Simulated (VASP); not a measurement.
Wanted: the native input for a VASP 6.6.1 run.

```yaml
Task: single point
Functional: HSE06
Potentials_or_basis: VASP PAW PBE potentials, release 64 (Li_sv, H)
Cutoff: 520 eV
k_mesh: 6 × 6 × 4
Occupations: gaussian, width 0.01 eV
Spin: no spin polarisation
Dipole_correction: no
Grid_for_exact_exchange_PRECFOCK: Normal
Further_INCAR_settings: ALGO = Normal; EDIFF = 1e-06; NBANDS = 12
Share_of_exact_exchange: 0.25
Screening_parameter: 0.2079 1/Å
```

The system is LiH.

```
Li H
1.0
     3.25583    0.00000    0.00000
    -1.62791    2.81963    0.00000
     0.00000    0.00000    4.06844
Li H
2 2
Direct
  0.33333 0.66667 0.93749
  0.66667 0.33333 0.43749
  0.33333 0.66667 0.43751
  0.66667 0.33333 0.93751
```

One way to write it, as run:

POSCAR

```
LiH
1.0
    3.2558279323      0.0000000000      0.0000000000
   -1.6279139661      2.8196296997      0.0000000000
    0.0000000000      0.0000000000      4.0684430705
Li H
2 2
Direct
    0.3333333333      0.6666666667     -0.0625093483
    0.6666666667      0.3333333333      0.4374906517
    0.3333333333      0.6666666667      0.4375093483
    0.6666666667      0.3333333333      0.9375093483
```

INCAR.step1

```
PREC = Accurate ; ENCUT = 520
EDIFF = 1E-5 ; ISMEAR = 0
SIGMA = 0.01 ; LREAL = False
LASPH = True ; NELM = 100
ALGO = Normal ; ISIF = 2
LWAVE = True ; LCHARG = False
NBANDS = 12 ; GGA = PE
```

INCAR.step2

```
PREC = Accurate ; ENCUT = 520
EDIFF = 1E-6 ; ISMEAR = 0
SIGMA = 0.01 ; LREAL = False
LASPH = True ; NELM = 100
ALGO = Normal ; ISIF = 2
LWAVE = False ; LCHARG = False
GGA = PE ; LHFCALC = True
HFSCREEN = 0.2079 ; PRECFOCK = Normal
NBANDS = 12 ; ISTART = 1
```

KPOINTS

```
Automatic mesh
0
Gamma
  6 6 4
```

Potentials or basis: VASP PAW PBE potentials, release 64 (Li_sv, H).

Launch:

```sh
$ cat potpaw_PBE.64/Li_sv/POTCAR potpaw_PBE.64/H/POTCAR > POTCAR
$ cp INCAR.step1 INCAR
$ mpirun -np 1 vasp_std > vasp.out
$ cp INCAR.step2 INCAR
$ mpirun -np 1 vasp_std > vasp.out
```

Results of the run:

| Quantity | Value |
| --- | --- |
| Band gap on the k mesh | 2.73 eV (least direct gap 4.05 eV) |

Caveat: the structure was generated, so it needn't be the stable form of LiH.

Run time: 14 min on 1 thread of Oxide Virtual Turin-like Processor, with other jobs on the host, peak memory 0.21 GiB.
